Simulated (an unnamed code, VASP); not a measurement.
# One calculation of In3BiSb2, two programs

```
Sb Bi In
1.0
     4.73141    0.00000    0.00000
    -2.36570    4.09752    0.00000
     0.00000    0.00000   11.58769
Sb Bi In
2 1 3
Direct
  0.00000 0.00000 0.00280
  0.33333 0.66667 0.33126
  0.66667 0.33333 0.66569
  0.33333 0.66667 0.08332
  0.66667 0.33333 0.41158
  0.00000 0.00000 0.75535
```

Alike in both runs: task single point; functional r2SCAN; k mesh 6 × 6 × 2; occupations fermi-dirac, width 0.02 eV; no spin polarisation.

|  | VASP | unnamed code |
| --- | --- | --- |
| version | VASP 6.6.1 | unnamed code |
| potentials or method | VASP PAW PBE potentials, release 64 (Sb, Bi_d, In_d) | plane waves, PAW |
| plane-wave cutoff (eV) | 520 | 500 |
| valence electrons in the cell | 64 | 84 |

```tsv
	VASP	unnamed code	unnamed code less VASP
pressure (GPa)	-1.1	-1.1	+0.02
rms of the force components (eV/Å)	0.004	0.005	+0.0001
```

VASP's potentials were made for PBE, not for r2SCAN. Atom by atom the forces differ by 0.000 eV/Å (rms over components). VASP's potentials hold 64 valence electrons a cell and the unnamed code's 84, so a difference there can come from the potentials and not from the codes.

Spin-orbit coupling is off throughout.

Cost of the runs:

- unnamed code: 14 s of wall time on 2 threads of an Arm Neoverse V2, started by `dft run input.yaml --threads 2 --pin off --max-ram 3686MiB --backend cpu --events-out ev --progress --plain --runs-dir out`.

Each run was timed once on a host shared with other jobs, which can slow it. A time includes anything else that the run computed. The unnamed code was a development build. These times show the scale of the cost.
